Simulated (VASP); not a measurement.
# C in VASP: single point with PBEsol+D3(BJ)

Aim: the single point of C with PBEsol+D3(BJ).

Program: VASP 6.6.1. These are calculated values, not measurements. Logs are shortened: lines on timing, memory, paths and dates and some standing lists are left out, and cuts for length are marked.

**1. The cell of the first run**

The cell holds a slab with vacuum, 8 atoms: a = 4.917 Å, b = 4.917 Å, c = 23.680 Å, α = 90.00°, β = 90.00°, γ = 120.00°.

**2. Single point, PBEsol+D3(BJ)**

The input, INCAR:

```
  PREC = Accurate
  ENCUT = 520
  EDIFF = 1E-6
  ISMEAR = 0
  SIGMA = 0.04
  LREAL = F
  LASPH = T
  NELM = 120
  ALGO = Normal
  ISIF = 2
  LWAVE = F
  LCHARG = F
  LDIPOL = T
  IDIPOL = 3
  DIPOL = 0.5 0.5 0.669
  GGA = PS
  IVDW = 12
  NBANDS = 26
  GGA_COMPAT = F
  NELMDL = -8
```

The input, KPOINTS:

```
Automatic mesh
0
Gamma
  9 9 1
```

The input, POSCAR:

```
C
1.0
    4.9167405030      0.0000000000      0.0000000000
   -2.4583702515      4.2580221794      0.0000000000
    0.0000000000      0.0000000000     23.6795328975
C
8
Direct
    0.8341537323      0.3348462142      0.6680499269
    0.8340258152      0.8325129343      0.6680499269
    0.3333333333      0.3333333333      0.6728240406
    0.3318204525      0.8326408515      0.6680499269
    0.0015128808      0.1674870657      0.6680499269
    0.0000000000      0.6666666667      0.6728240406
    0.4991796010      0.1673591485      0.6680499269
    0.4993075181      0.6651537858      0.6680499269
```

Potentials or basis: VASP PAW PBE potentials, release 64 (C).

Launch:

```bash
> cat potpaw_PBE.64/C/POTCAR > POTCAR
> mpirun -np 1 vasp_std > vasp.out
```

OUTCAR:

```text
PREC = Accurate
   ENCUT = 520
   EDIFF = 1E-6
   ISMEAR = 0
   LREAL = F
   LASPH = T
   NELM = 120
   ISIF = 2
   GGA = PS
   IVDW = 12
   NELMDL = -8
 IVDW          = 12

 ion  position               nearest neighbor table
   1  0.834  0.335  0.668-   6 1.42   5 1.43   7 1.43
   2  0.834  0.833  0.668-   6 1.42   8 1.43   5 1.43
   3  0.333  0.333  0.673-   8 1.42   7 1.42   5 1.42
   4  0.332  0.833  0.668-   6 1.42   7 1.43   8 1.43
   5  0.002  0.167  0.668-   3 1.42   1 1.43   2 1.43
   6  0.000  0.667  0.673-   2 1.42   1 1.42   4 1.42
   7  0.499  0.167  0.668-   3 1.42   4 1.43   1 1.43
   8  0.499  0.665  0.668-   3 1.42   2 1.43   4 1.43

  LATTYP: Found a hexagonal cell.
 ALAT       =     4.9167405030
 C/A-ratio  =     4.8161038564

  Lattice vectors:

 A1 = (   4.9167405030,   0.0000000000,   0.0000000000)
 A2 = (  -2.4583702515,   4.2580221794,   0.0000000000)
 A3 = (   0.0000000000,   0.0000000000,  23.6795328975)

Analysis of symmetry for initial positions (statically):
=====================================================================
 Subroutine PRICEL returns:
 Original cell was already a primitive cell.

 Routine SETGRP: Setting up the symmetry group for a
 hexagonal supercell.

 Subroutine GETGRP returns: Found  6 space group operations
 (whereof  2 operations were pure point group operations)
 out of a pool of 24 trial point group operations.

The static configuration has the point symmetry C_1h.
 The point group associated with its full space group is C_3v.

Analysis of symmetry for dynamics (positions and initial velocities):
=====================================================================
 Subroutine PRICEL returns:
 Original cell was already a primitive cell.

 Routine SETGRP: Setting up the symmetry group for a
 hexagonal supercell.

 Subroutine GETGRP returns: Found  6 space group operations
 (whereof  2 operations were pure point group operations)
 out of a pool of 24 trial point group operations.

The dynamic configuration has the point symmetry C_1h.
 The point group associated with its full space group is C_3v.

 Subroutine INISYM returns: Found  6 space group operations
 (whereof  2 operations are pure point group operations),
 and found     1 'primitive' translations

----------------------------------------------------------------------------------------

                                     Primitive cell

  volume of cell :     495.7450

  direct lattice vectors                    reciprocal lattice vectors
     4.916740503  0.000000000  0.000000000     0.203386776  0.117425410  0.000000000
    -2.458370251  4.258022179  0.000000000     0.000000000  0.234850820  0.000000000
     0.000000000  0.000000000 23.679532897     0.000000000  0.000000000  0.042230563

  length of vectors
     4.916740503  4.916740503 23.679532897     0.234850820  0.234850820  0.042230563

  position of ions in fractional coordinates (direct lattice)
     0.834153732  0.334846214  0.668049927
     0.834025815  0.832512934  0.668049927
     0.333333333  0.333333333  0.672824041
     0.331820452  0.832640852  0.668049927
     0.001512881  0.167487066  0.668049927
     0.000000000  0.666666667  0.672824041
     0.499179601  0.167359148  0.668049927
     0.499307518  0.665153786  0.668049927

  ion indices of the primitive-cell ions
   primitive index   ion index
                 1           1
                 2           2
                 3           3
                 4           4
                 5           5
                 6           6
                 7           7
                 8           8

----------------------------------------------------------------------------------------

 KPOINTS: Automatic mesh

Automatic generation of k-mesh.
 Grid dimensions read from file:
 generate k-points for:    9    9    1

 Generating k-lattice:

  Cartesian coordinates                     Fractional coordinates (reciprocal lattice)
     0.022598531  0.013047268  0.000000000     0.111111111 -0.000000000  0.000000000
     0.000000000  0.026094536  0.000000000     0.000000000  0.111111111  0.000000000
     0.000000000  0.000000000  0.042230563     0.000000000  0.000000000  1.000000000

  Length of vectors
     0.026094536  0.026094536  0.042230563

  Shift w.r.t. Gamma in fractional coordinates (k-lattice)
     0.000000000  0.000000000  0.000000000

 Subroutine IBZKPT returns following result:
 ===========================================

 Found     12 irreducible k-points:

 Following reciprocal coordinates:
            Coordinates               Weight
  0.000000  0.000000  0.000000      1.000000
  0.111111 -0.000000  0.000000      6.000000
  0.222222 -0.000000  0.000000      6.000000
  0.333333 -0.000000  0.000000      6.000000
  0.444444 -0.000000  0.000000      6.000000
  0.111111  0.111111  0.000000      6.000000
  0.222222  0.111111  0.000000     12.000000
  0.333333  0.111111  0.000000     12.000000
  0.444444  0.111111  0.000000      6.000000
  0.222222  0.222222  0.000000      6.000000
  0.333333  0.222222  0.000000     12.000000
  0.333333  0.333333  0.000000      2.000000
   k-points           NKPTS =     12   k-points in BZ     NKDIM =     12   number of bands    NBANDS=     26
   number of dos      NEDOS =    301   number of ions     NIONS =      8
   total plane-waves  NPLWV = 288000
   dimension x,y,z NGX =    40 NGY =   40 NGZ =  180
   dimension x,y,z NGXF=    80 NGYF=   80 NGZF=  360
   ions per type =               8
   NGX,Y,Z   is equivalent  to a cutoff of  13.52, 13.52, 12.64 a.u.
   NGXF,Y,Z  is equivalent  to a cutoff of  27.05, 27.05, 25.27 a.u.
 SYSTEM =  unknown system
   PREC   = accura    normal or accurate (medium, high low for compatibility)
   ISTART =      0    job   : 0-new  1-cont  2-samecut
   ICHARG =      2    charge: 1-file 2-atom 10-const
   ISPIN  =      1    spin polarized calculation?
   LNONCOLLINEAR =      F non collinear calculations
   LSORBIT =      F    spin-orbit coupling
   LASPH  =      T    aspherical Exc in radial PAW
   ENCUT  =  520.0 eV  38.22 Ry    6.18 a.u.   9.14  9.14 44.03*2*pi/ulx,y,z
   NELM   =    120;   NELMIN=  2; NELMDL= -8     # of ELM steps
   EDIFF  = 0.1E-05   stopping-criterion for ELM
   LREAL  =      F    real-space projection
   EDIFFG = 0.1E-04   stopping-criterion for IOM
   NSW    =      0    number of steps for IOM
   IBRION =     -1    ionic relax: 0-MD 1-quasi-New 2-CG
   NFREE  =      0    steps in history (QN), initial steepest desc. (CG)
   ISIF   =      2    stress and relaxation
   ISYM   =      2    0-nonsym 1-usesym 2-fastsym
   POTIM  = 0.5000    time-step for ionic-motion
   TEBEG  =    0.0;   TEEND  =   0.0 temperature during run
   PSTRESS=    0.0 pullay stress
   NELECT =      32.0000    total number of electrons
   NUPDOWN=      -1.0000    fix difference up-down
   EMIN   =  10.00;   EMAX   =-10.00  energy-range for DOS
   EFERMI =   0.00;   METHOD = LEGACY
   ISMEAR =     0;   SIGMA  =   0.04  broadening in eV -4-tet -1-fermi 0-gaus
   EFERMI_NEDOS =   21; number of points for ismear=-14 and -15
   IALGO  =     38    algorithm
   IMIX   =      4    mixing-type and parameters
     AMIX     =   0.40;   BMIX     =  1.00
     AMIX_MAG =   1.60;   BMIX_MAG =  1.00
  volume/ion in A,a.u.               =      61.97       418.18
  Fermi-wavevector in a.u.,A,eV,Ry     =   0.656708  1.240997  5.867715  0.431265
  Thomas-Fermi vector in A             =   1.727985
   LORBIT       =      0    0 simple, 1 ext, 2 COOP (PROOUT), +10 PAW based schemes
   GGA     = PS    functional components
   LHFCALC =     F    Hartree Fock is set to
   AEXX    =    0.0000 exact exchange contribution
   IVDW    =    12    specifies the selected vdW correction
   LEPSILON=     F    determine dielectric tensor
   LRPA    =     F    only Hartree local field effects (RPA)
 non-spin polarized calculation
 Gauss-broadening in eV      SIGMA  =   0.04
  energy-cutoff  :      520.00
  volume of cell :      495.74
 maximum number of plane-waves:     13382
 NGX is ok and might be reduce to    40

 dipolmoment           0.000000      0.000000      0.000016 electrons x Angstroem

 number of electron      32.0000001 magnetization

 dipolmoment           0.000000      0.000000     -0.000023 electrons x Angstroem

 Free energy of the ion-electron system (eV)
  ---------------------------------------------------
  ext. energy  EPLUGINS =         0.00000000
  ---------------------------------------------------
  free energy    TOTEN  =       -76.95418692 eV

  energy without entropy =      -76.95307247  energy(sigma->0) =      -76.95362970

 E-fermi :  -3.0376     XC(G=0):  -1.8348

 val. band max:       -3.0376002358   @ k =   0.3333   0.3333   0.0000
 cond. band min:      -3.0376002005   @ k =   0.3333   0.3333   0.0000
 fundamental gap:      0.0000000353
 Fermi energy:        -3.0376002182

 k-point     1 :       0.0000    0.0000    0.0000
  band No.  band energies     occupation
      1     -22.5706      2.00000
      2     -17.3307      2.00000
      3     -17.2091      2.00000
      4     -17.2091      2.00000
      5     -16.3165      2.00000
      6     -16.3165      2.00000
[... 18 lines left out ...]
     25       3.4499      0.00000
     26       3.8809      0.00000

 k-point     2 :       0.1111   -0.0000    0.0000
  band No.  band energies     occupation
      1     -22.4972      2.00000
      2     -18.0435      2.00000
      3     -17.5147      2.00000
      4     -17.4620      2.00000
      5     -15.9419      2.00000
      6     -15.9289      2.00000
[... 18 lines left out ...]
     25       3.5509      0.00000
     26       3.9815      0.00000

 k-point     3 :       0.2222   -0.0000    0.0000
  band No.  band energies     occupation
      1     -22.2772      2.00000
      2     -19.0539      2.00000
      3     -17.8600      2.00000
      4     -17.8196      2.00000
      5     -15.2310      2.00000
      6     -15.2251      2.00000
[... 18 lines left out ...]
     25       3.8535      0.00000
     26       4.2826      0.00000

 k-point     4 :       0.3333   -0.0000    0.0000
  band No.  band energies     occupation
      1     -21.9119      2.00000
      2     -19.9660      2.00000
      3     -18.1166      2.00000
      4     -18.0816      2.00000
      5     -14.4169      2.00000
      6     -14.4021      2.00000
[... 18 lines left out ...]
     25       3.8853      0.00000
     26       4.3558      0.00000

 k-point     5 :       0.4444   -0.0000    0.0000
  band No.  band energies     occupation
      1     -21.4038      2.00000
      2     -20.7506      2.00000
      3     -18.2492      2.00000
      4     -18.2163      2.00000
      5     -13.6680      2.00000
      6     -13.6433      2.00000
[... 18 lines left out ...]
     25       3.7075      0.00000
     26       3.9153      0.00000

 k-point     6 :       0.1111    0.1111    0.0000
  band No.  band energies     occupation
      1     -22.3505      2.00000
      2     -18.5386      2.00000
      3     -18.4696      2.00000
      4     -17.0611      2.00000
      5     -16.1088      2.00000
      6     -14.7334      2.00000
[... 79 lines left out ...]
 k-point     9 :       0.4444    0.1111    0.0000
  band No.  band energies     occupation
      1     -21.0732      2.00000
      2     -21.0079      2.00000
      3     -19.1236      2.00000
      4     -17.3100      2.00000
      5     -14.2754      2.00000
      6     -12.7567      2.00000
[... 18 lines left out ...]
     25       3.9501      0.00000
     26       4.0114      0.00000

 k-point    10 :       0.2222    0.2222    0.0000
  band No.  band energies     occupation
      1     -21.6935      2.00000
      2     -19.7877      2.00000
      3     -19.7198      2.00000
      4     -16.4997      2.00000
      5     -15.6038      2.00000
      6     -12.5605      2.00000
[... 18 lines left out ...]
     25       4.1288      0.00000
     26       4.2363      0.00000

 k-point    11 :       0.3333    0.2222    0.0000
  band No.  band energies     occupation
      1     -21.1871      2.00000
      2     -20.5370      2.00000
      3     -19.8936      2.00000
      4     -16.3581      2.00000
      5     -15.1033      2.00000
      6     -13.1919      2.00000
[... 18 lines left out ...]
     25       3.9378      0.00000
     26       3.9813      0.00000

 k-point    12 :       0.3333    0.3333    0.0000
  band No.  band energies     occupation
      1     -20.6420      2.00000
      2     -20.6420      2.00000
      3     -20.5421      2.00000
      4     -15.5675      2.00000
      5     -15.5675      2.00000
      6     -13.6634      2.00000
[... 18 lines left out ...]
     25       3.8416      0.00000
     26       3.8416      0.00000

------------------------ aborting loop because EDIFF is reached ----------------------------------------

 vacuum level on the upper side and lower side of the slab       (xc-potential included)        -0.006        -0.006

 Edisp (eV)   -0.39310

 E8    (eV) :    -0.2023

  FORCE on cell =-STRESS in cart. coord.  units (eV):
  Direction    XX          YY          ZZ          XY          YZ          ZX
  --------------------------------------------------------------------------------------
  -------------------------------------------------------------------------------------
  Total       0.14048     0.14048    -0.37181     0.00000     0.00000     0.00000
  in kB       0.45400     0.45400    -1.20165     0.00000     0.00000     0.00000
  external pressure =       -0.10 kB  Pullay stress =        0.00 kB

 VOLUME and BASIS-vectors are now :
 -----------------------------------------------------------------------------
  energy-cutoff  :      520.00
  volume of cell :      495.74
      direct lattice vectors                 reciprocal lattice vectors
     4.916740503  0.000000000  0.000000000     0.203386776  0.117425410  0.000000000
    -2.458370251  4.258022179  0.000000000     0.000000000  0.234850820  0.000000000
     0.000000000  0.000000000 23.679532897     0.000000000  0.000000000  0.042230563

 POSITION                                       TOTAL-FORCE (eV/Angst)
 -----------------------------------------------------------------------------------
      3.27814      1.42578     15.81911        -0.026739     -0.434034      0.485531
      2.05406      3.54486     15.81911        -0.362515      0.240173      0.485531
      0.81946      1.41934     15.93216         0.000000      0.000000     -1.456592
     -0.41546      3.54540     15.81911         0.389254      0.193861      0.485531
     -0.40431      0.71316     15.81911        -0.362515     -0.240173      0.485531
     -1.63891      2.83868     15.93216         0.000000     -0.000000     -1.456592
      2.04291      0.71262     15.81911         0.389254     -0.193861      0.485531
      0.81977      2.83224     15.81911        -0.026739      0.434034      0.485531
 -----------------------------------------------------------------------------------
    total drift:                               -0.000047     -0.000006      0.000052

  FREE ENERGIE OF THE ION-ELECTRON SYSTEM (eV)
  ---------------------------------------------------
  free  energy   TOTEN  =       -77.3472870599 eV

  energy  without entropy=      -77.3461726113  energy(sigma->0) =      -77.34672984

 vacuum level on the upper side and lower side of the slab         1.272         1.272
```

It took 6.5 min on 1 thread of Intel Xeon (Emerald Rapids), shared host; peak memory 0.64 GiB.

What came out:

| Item | Value |
| --- | --- |
| Free energy | -77.3473 eV |
| Largest force | 1.457 eV/Å |
| Band gap on the k mesh | zero (filled and empty bands touch) |
| Dispersion energy per atom | -0.049 eV |

Forces in eV/Å, atoms in the order of the input:
```
C   -0.027 -0.434  0.486
C   -0.363  0.240  0.486
C    0.000  0.000 -1.457
C    0.389  0.194  0.486
C   -0.363 -0.240  0.486
C    0.000  0.000 -1.457
C    0.389 -0.194  0.486
C   -0.027  0.434  0.486
```

Caveat: the PAW data sets were made with another functional, which shifts forces and pressure a little.
